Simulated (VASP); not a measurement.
Cs2AgBiBr6: relaxation of cell and atoms with PBE

Cs2AgBiBr6:

```xyz
10
Lattice="0.0000 5.6161 5.6161 5.6161 0.0000 5.6161 5.6161 5.6161 0.0000" Properties=species:S:1:pos:R:3 pbc="T T T"
Bi    0.0000    0.0000    0.0000
Cs    8.4242    8.4242    8.4242
Cs    2.8081    2.8081    2.8081
Ag    5.6161    5.6161    5.6161
Br    5.6161    5.6161    8.4180
Br    5.6161    5.6161    2.8142
Br    2.8142    5.6161    5.6161
Br    5.6161    8.4180    5.6161
Br    8.4180    5.6161    5.6161
Br    5.6161    2.8142    5.6161
```

* Program: VASP 6.6.1
* Task: relaxation of cell and atoms
* Functional: PBE
* Potentials or basis: VASP PAW PBE potentials, release 64 (Bi_d, Cs_sv, Ag, Br)
* Cutoff: 600 eV
* k mesh: 4 × 4 × 4
* Occupations: fermi-dirac, width 0.05 eV
* Spin: no spin polarisation
* Dipole correction: no
* Further INCAR settings: ALGO = Normal; EDIFF = 1e-07; IBRION = 2; EDIFFG = -0.01; NSW = 60; ISIF = 3

```json
{"Relaxed volume": "37.74 Å³/atom", "Relaxed cell": "a = 8.112 Å, b = 8.112 Å, c = 8.112 Å, α = 60.00°, β = 60.00°, γ = 60.00°", "Space group after relaxing (to 0.1 Å)": "Fm-3m (No. 225)", "Energy gained by relaxing": "13.8 meV/atom", "Ionic steps": "6", "Pressure after relaxing": "0.0 GPa", "Band gap on the k mesh": "1.33 eV (least direct gap 2.38 eV)"}
```

The path:
| step | energy change (eV) | largest force (eV/Å) | pressure (GPa) | volume (Å³) |
| --- | --- | --- | --- | --- |
| 1 | 0.0000 | 0.2944 | 1.87 | 354.27 |
| 2 | -0.1367 | 0.0212 | 0.09 | 375.89 |
| 3 | -0.1370 | 0.0348 | 0.02 | 376.99 |
| 4 | -0.1370 | 0.0291 | 0.05 | 376.53 |
| 5 | -0.1373 | 0.0189 | 0.04 | 376.84 |
| 6 | -0.1376 | 0.0008 | 0.03 | 377.43 |

Final structure:
```yaml
crystal:
  lattice:
    - [0.00000, 5.73590, 5.73590]
    - [5.73590, 0.00000, 5.73590]
    - [5.73590, 5.73590, 0.00000]
  atoms:
    - { symbol: Bi, position: [0.00000, 0.00000, 0.00000] }
    - { symbol: Cs, position: [0.75000, 0.75000, 0.75000] }
    - { symbol: Cs, position: [0.25000, 0.25000, 0.25000] }
    - { symbol: Ag, position: [0.50000, 0.50000, 0.50000] }
    - { symbol: Br, position: [0.74857, 0.74857, 0.25143] }
    - { symbol: Br, position: [0.25143, 0.25143, 0.74857] }
    - { symbol: Br, position: [0.74857, 0.25143, 0.25143] }
    - { symbol: Br, position: [0.74857, 0.25143, 0.74857] }
    - { symbol: Br, position: [0.25143, 0.74857, 0.74857] }
    - { symbol: Br, position: [0.25143, 0.74857, 0.25143] }
```

Levels at points of the mesh, in eV from the valence-band top:
| k point | band 41 | band 42 | band 43 | band 44 | band 45 | band 46 |
| --- | --- | --- | --- | --- | --- | --- |
| (0.00, 0.00, 0.00) | -0.99 | -0.56 | -0.56 | 2.33 | 2.33 | 2.33 |
| (0.50, 0.00, 0.00) | -1.26 | -1.06 | -1.06 | 1.33 | 3.54 | 3.54 |
| (0.50, 0.50, 0.00) | -1.01 | -0.56 | 0.00 | 2.76 | 2.76 | 3.08 |

Run time: 9 min on 1 thread of Intel(R) Xeon(R) 6975P-C (Granite Rapids), with other jobs on the host, peak memory 0.76 GiB.

Caveat: spin-orbit coupling is left out, which moves the levels of the heavy elements. As with any semilocal functional, this PBE gap is likely too small.
